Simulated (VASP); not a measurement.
# InSb (F-43m) in VASP: single point with PBE+D3(BJ)

Aim: the single point of InSb with PBE+D3(BJ).

All numbers are computed with VASP 6.6.1; they aren't measurements. Logs are shortened: lines on timing, memory, paths and dates and some standing lists are left out, and cuts for length are marked.

### Step 1. The cell of the first run

Symmetry: F-43m, No. 216, cubic system. The conventional cell has a = 6.544 Å, b = 6.544 Å, c = 6.544 Å, α = 90.00°, β = 90.00°, γ = 90.00°. Within 3.7 Å of In (site symmetry -43m) lie 4 Sb at 2.83 Å. Within 3.7 Å of Sb (site symmetry -43m) lie 4 In at 2.83 Å.

### Step 2. Single point, PBE+D3(BJ)

INCAR reads:

```
PREC = Accurate ; ENCUT = 500
EDIFF = 1E-6 ; ISMEAR = 0
SIGMA = 0.1 ; LREAL = False
LASPH = True ; NELM = 120
ALGO = Normal ; ISIF = 2
LWAVE = False ; LCHARG = False
GGA = PE ; IVDW = 12
NBANDS = 16 ; GGA_COMPAT = False
```

KPOINTS reads:

```
regular mesh
0
Gamma
  12 12 12
```

POSCAR reads:

```
InSb
1.0
    0.0000000000      3.2721451376      3.2721451376
    3.2721451376      0.0000000000      3.2721451376
    3.2721451376      3.2721451376      0.0000000000
In Sb
1 1
Direct
    0.0000000000      0.0000000000      0.0000000000
    0.7500000000      0.7500000000      0.7500000000
```

Potentials or basis: VASP PAW PBE potentials, release 64 (In_d, Sb).

The run is started by

```
cat potpaw_PBE.64/In_d/POTCAR potpaw_PBE.64/Sb/POTCAR > POTCAR
mpirun -np 1 vasp_std > vasp.out
```

OUTCAR:

```text
PREC = Accurate
   ENCUT = 500
   EDIFF = 1E-6
   ISMEAR = 0
   LREAL = False
   LASPH = True
   NELM = 120
   ISIF = 2
   GGA = PE
   IVDW = 12
 IVDW          = 12

 ion  position               nearest neighbor table
   1  0.000  0.000  0.000-   2 2.83   2 2.83   2 2.83   2 2.83
   2  0.750  0.750  0.750-   1 2.83   1 2.83   1 2.83   1 2.83

  LATTYP: Found a face centered cubic cell.
 ALAT       =     6.5442902752

  Lattice vectors:

 A1 = (   0.0000000000,   3.2721451376,   3.2721451376)
 A2 = (   3.2721451376,   0.0000000000,   3.2721451376)
 A3 = (   3.2721451376,   3.2721451376,   0.0000000000)

Analysis of symmetry for initial positions (statically):
=====================================================================
 Subroutine PRICEL returns:
 Original cell was already a primitive cell.

 Routine SETGRP: Setting up the symmetry group for a
 face centered cubic supercell.

 Subroutine GETGRP returns: Found 24 space group operations
 (whereof 24 operations were pure point group operations)
 out of a pool of 48 trial point group operations.

The static configuration has the point symmetry T_d .

Analysis of symmetry for dynamics (positions and initial velocities):
=====================================================================
 Subroutine PRICEL returns:
 Original cell was already a primitive cell.

 Routine SETGRP: Setting up the symmetry group for a
 face centered cubic supercell.

 Subroutine GETGRP returns: Found 24 space group operations
 (whereof 24 operations were pure point group operations)
 out of a pool of 48 trial point group operations.

The dynamic configuration has the point symmetry T_d .

 Subroutine INISYM returns: Found 24 space group operations
 (whereof 24 operations are pure point group operations),
 and found     1 'primitive' translations

----------------------------------------------------------------------------------------

                                     Primitive cell

  volume of cell :      70.0693

  direct lattice vectors                    reciprocal lattice vectors
     0.000000000  3.272145138  3.272145138    -0.152804958  0.152804958  0.152804958
     3.272145138  0.000000000  3.272145138     0.152804958 -0.152804958  0.152804958
     3.272145138  3.272145138  0.000000000     0.152804958  0.152804958 -0.152804958

  length of vectors
     4.627512032  4.627512032  4.627512032     0.264665951  0.264665951  0.264665951

  position of ions in fractional coordinates (direct lattice)
     0.000000000  0.000000000  0.000000000
     0.750000000  0.750000000  0.750000000

[... 77 lines left out ...]
   LREAL  =      F    real-space projection
   EDIFFG = 0.1E-04   stopping-criterion for IOM
   NSW    =      0    number of steps for IOM
   IBRION =     -1    ionic relax: 0-MD 1-quasi-New 2-CG
   NFREE  =      0    steps in history (QN), initial steepest desc. (CG)
   ISIF   =      2    stress and relaxation
   ISYM   =      2    0-nonsym 1-usesym 2-fastsym
   POTIM  = 0.5000    time-step for ionic-motion
   TEBEG  =    0.0;   TEEND  =   0.0 temperature during run
   PSTRESS=    0.0 pullay stress
   NELECT =      18.0000    total number of electrons
   NUPDOWN=      -1.0000    fix difference up-down
   EMIN   =  10.00;   EMAX   =-10.00  energy-range for DOS
   EFERMI =   0.00;   METHOD = LEGACY
   ISMEAR =     0;   SIGMA  =   0.10  broadening in eV -4-tet -1-fermi 0-gaus
   EFERMI_NEDOS =   21; number of points for ismear=-14 and -15
   IALGO  =     38    algorithm
   IMIX   =      4    mixing-type and parameters
     AMIX     =   0.40;   BMIX     =  1.00
     AMIX_MAG =   1.60;   BMIX_MAG =  1.00
  volume/ion in A,a.u.               =      35.03       236.43
  Fermi-wavevector in a.u.,A,eV,Ry     =   1.040694  1.966627 14.735712  1.083044
  Thomas-Fermi vector in A             =   2.175281
   LORBIT       =      0    0 simple, 1 ext, 2 COOP (PROOUT), +10 PAW based schemes
   GGA     = PE    functional components
   LHFCALC =     F    Hartree Fock is set to
   AEXX    =    0.0000 exact exchange contribution
   IVDW    =    12    specifies the selected vdW correction
   LEPSILON=     F    determine dielectric tensor
   LRPA    =     F    only Hartree local field effects (RPA)
 non-spin polarized calculation
 Gauss-broadening in eV      SIGMA  =   0.10
  energy-cutoff  :      500.00
  volume of cell :       70.07
 maximum number of plane-waves:      1812
 NGX is ok and might be reduce to    36

 number of electron      17.9999997 magnetization

 Free energy of the ion-electron system (eV)
  ---------------------------------------------------
  ext. energy  EPLUGINS =         0.00000000
  ---------------------------------------------------
  free energy    TOTEN  =        -6.93829486 eV

  energy without entropy =       -6.93814553  energy(sigma->0) =       -6.93822020

 E-fermi :   4.8494     XC(G=0):  -8.5576

 val. band max:        4.7917440502   @ k =   0.0000   0.0000   0.0000
 cond. band min:       5.2784142583   @ k =   0.5000   0.0000   0.0000
 fundamental gap:      0.4866702082
 Fermi energy:         4.8494467096

 k-point     1 :       0.0000    0.0000    0.0000
  band No.  band energies     occupation
      1      -9.7515      2.00000
      2      -9.7515      2.00000
      3      -9.7515      2.00000
      4      -9.6745      2.00000
      5      -9.6745      2.00000
      6      -5.7384      2.00000
[... 433 lines left out ...]
      3      -9.7294      2.00000
      4      -9.6757      2.00000
      5      -9.6734      2.00000
      6      -4.3006      2.00000
[... 8 lines left out ...]
     15      12.9813      0.00000
     16      13.3036      0.00000

 [... further k-points ...]

------------------------ aborting loop because EDIFF is reached ----------------------------------------

 Edisp (eV)   -0.64233

 E8    (eV) :    -0.3092

  FORCE on cell =-STRESS in cart. coord.  units (eV):
  Direction    XX          YY          ZZ          XY          YZ          ZX
  --------------------------------------------------------------------------------------
  -------------------------------------------------------------------------------------
  Total      -0.00919    -0.00919    -0.00919     0.00000     0.00000    -0.00000
  in kB      -0.21012    -0.21012    -0.21012     0.00000     0.00000    -0.00000
  external pressure =       -0.21 kB  Pullay stress =        0.00 kB

 VOLUME and BASIS-vectors are now :
 -----------------------------------------------------------------------------
  energy-cutoff  :      500.00
  volume of cell :       70.07
      direct lattice vectors                 reciprocal lattice vectors
     0.000000000  3.272145138  3.272145138    -0.152804958  0.152804958  0.152804958
     3.272145138  0.000000000  3.272145138     0.152804958 -0.152804958  0.152804958
     3.272145138  3.272145138  0.000000000     0.152804958  0.152804958 -0.152804958

 POSITION                                       TOTAL-FORCE (eV/Angst)
 -----------------------------------------------------------------------------------
      0.00000      0.00000      0.00000         0.000000      0.000000      0.000000
      4.90822      4.90822      4.90822        -0.000000     -0.000000     -0.000000
 -----------------------------------------------------------------------------------
    total drift:                               -0.000000     -0.000000     -0.000000

  FREE ENERGIE OF THE ION-ELECTRON SYSTEM (eV)
  ---------------------------------------------------
  free  energy   TOTEN  =        -7.5806208220 eV

  energy  without entropy=       -7.5804714921  energy(sigma->0) =       -7.58054616
```

OSZICAR:

```text
N       E                     dE             d eps       ncg     rms          rms(c)
DAV:   1     0.111862608896E+03    0.11186E+03   -0.77458E+03  2304   0.109E+03
DAV:   2     0.189465209446E+00   -0.11167E+03   -0.10802E+03  2608   0.276E+02
DAV:   3    -0.682733740505E+01   -0.70168E+01   -0.69927E+01  2896   0.720E+01
DAV:   4    -0.703108540108E+01   -0.20375E+00   -0.20371E+00  2936   0.142E+01
DAV:   5    -0.704239185719E+01   -0.11306E-01   -0.11306E-01  3488   0.267E+00    0.397E+00
DAV:   6    -0.694860305012E+01    0.93789E-01   -0.15187E-01  3384   0.582E+00    0.231E+00
DAV:   7    -0.693647659645E+01    0.12126E-01   -0.65010E-02  3080   0.233E+00    0.609E-01
DAV:   8    -0.693755056868E+01   -0.10740E-02   -0.73285E-03  3032   0.964E-01    0.242E-01
DAV:   9    -0.693819677900E+01   -0.64621E-03   -0.90796E-04  2776   0.249E-01    0.745E-02
DAV:  10    -0.693824902324E+01   -0.52244E-04   -0.49865E-05  3152   0.485E-02    0.358E-02
DAV:  11    -0.693829304671E+01   -0.44023E-04   -0.78788E-05  2608   0.567E-02    0.230E-02
DAV:  12    -0.693829437713E+01   -0.13304E-05   -0.12435E-06  2768   0.776E-03    0.645E-03
DAV:  13    -0.693829486068E+01   -0.48355E-06   -0.14698E-06  2664   0.702E-03
   1 F= -.75806208E+01 E0= -.75805462E+01  d E =-.149330E-03
```

Run time: 1.7 min. Hardware: 1 thread of Intel Xeon 8481C, shared host; peak memory 0.26 GiB.

What came out:

| Quantity | Value |
| --- | --- |
| Free energy | -7.5806 eV |
| Pressure | 0.0 GPa |
| Band gap on the k mesh | zero (filled and empty bands touch) |
| Dispersion energy per atom | -0.321 eV |

Levels at points of the mesh, in eV from the Fermi level:
```tsv
k point	band 5	band 6	band 7	band 8	band 9	band 10	band 11	band 12	band 13	band 14
(0.00, 0.00, 0.00)	-14.52	-10.59	-0.42	-0.06	-0.06	-0.06	2.91	2.91	2.91	5.65
(0.50, 0.00, 0.00)	-14.52	-9.30	-5.54	-1.02	-1.02	0.43	3.75	3.75	6.05	8.05
(0.50, 0.50, 0.00)	-14.52	-8.72	-5.85	-2.22	-2.22	1.29	1.34	7.92	7.92	8.55
```

Caveat: semilocal functionals underestimate gaps, and a narrow one can read as zero; spin-orbit coupling is left out, which moves the levels of the heavy elements.

The gap in the log of VASP goes by the Fermi energy; the results here count the filled bands.